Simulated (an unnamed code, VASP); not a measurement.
## Zn2S in VASP and in the unnamed code

```
CELL_PARAMETERS angstrom
3.01460 -1.77811 0.23133
3.01460 1.77811 0.23133
-0.30973 0.00000 4.84067
ATOMIC_POSITIONS crystal
Zn 0.33871 0.33871 0.69468
Zn 0.66129 0.66129 0.30532
S 0.00000 0.00000 0.00000
```

Change from the starting cell: species swapped into the V2H type (C2/m, No. 12).

Alike in both runs: functional PBE; k mesh 7 × 7 × 4; occupations gaussian, width 0.2 eV; no spin polarisation.

The unnamed code relaxed the structure, and its values are those at the end. VASP's run is a single point on that final structure, the one shown.

|  | VASP | unnamed code |
| --- | --- | --- |
| version | VASP 6.6.1 | unnamed code |
| potentials or method | VASP PAW PBE potentials, release 64 (Zn, S) | scalar-relativistic, plane waves, PAW |
| plane-wave cutoff (eV) | 500 | 420 |
| valence electrons in the cell | 30 | 30 |

```csv
,VASP,unnamed code,unnamed code less VASP
gap on the k mesh at the Fermi level (eV),none,none,-
pressure (GPa),0.1,0.0,-0.12
rms of the force components (eV/Å),0.005,0.001,-0.0040
```

A gap of «none» marks a metal or a gap that the smearing closes.

Time and hardware:

|  | VASP | unnamed code |
| --- | --- | --- |
| wall time | not given | 43 s |
| run on | 1 core | 1 thread |
| processor | Intel Xeon 8259CL | Arm Neoverse V2 |
| launch command | `mpirun -np 1 vasp_std > vasp.out` | `dft run input.yaml --threads 1 --pin off --max-ram 2560MiB --backend cpu --events-out ev --progress --plain --runs-dir out` |

Each time is that of a single run on a shared host, so it is rough. The unnamed code's time covers its whole relaxation, of 12 steps. The unnamed code was a development build.
